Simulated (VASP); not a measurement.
A run of VASP 6.6.1 is set up as follows.

File INCAR:

```
SYSTEM = Te2Pt
ALGO = Normal
DIPOL = 0.5 0.5 0.500
EDIFF = 1E-6
ENCUT = 400
GGA = PE
GGA_COMPAT = .FALSE.
IDIPOL = 3
ISIF = 2
ISMEAR = 0
IVDW = 12
LASPH = .TRUE.
LCHARG = .FALSE.
LDIPOL = .TRUE.
LREAL = .FALSE.
LWAVE = .FALSE.
NBANDS = 18
NELM = 120
NELMDL = -8
PREC = Accurate
SIGMA = 0.02
```

The input KPOINTS:

```
k-points
0
G
  9 9 1
  0 0 0
```

POSCAR

```
Te2Pt
1.0
    4.2120000000      0.0000000000      0.0000000000
   -2.1060000000      3.6476990007      0.0000000000
    0.0000000000      0.0000000000     32.0000000000
Pt Te
1 2
Direct
    0.0000000000      0.0000000000      0.5000000000
    0.3333333333      0.6666666667      0.5405781250
    0.6666666667      0.3333333333      0.4594218750
```

Potentials or basis: VASP PAW PBE potentials, release 64 (Pt, Te).

The run is started by

```bash
$ cat potpaw_PBE.64/Pt/POTCAR potpaw_PBE.64/Te/POTCAR > POTCAR
$ mpirun -np 1 vasp_std > vasp.out
```

Task: What does it give for the dispersion energy per atom?

Result: -0.311 eV.

Task: Predict the largest force.

Result: 0.094 eV/Å.

Task: What does it give for the band gap on the k mesh?

Result: 0.57 eV (least direct gap 0.58 eV).

Forces on the atoms (eV/Å):
```
Pt   0.000  0.000  0.000
Te   0.000  0.000 -0.094
Te   0.000  0.000  0.094
```

Caveat: spin-orbit coupling is left out, which moves the levels of the heavy elements.

Run time: the PBE+D3(BJ) single point behind this (3 atoms in its input) took 2.2 min of wall time on one MPI rank of Intel Xeon 8481C. The host was shared, so the time is rough.
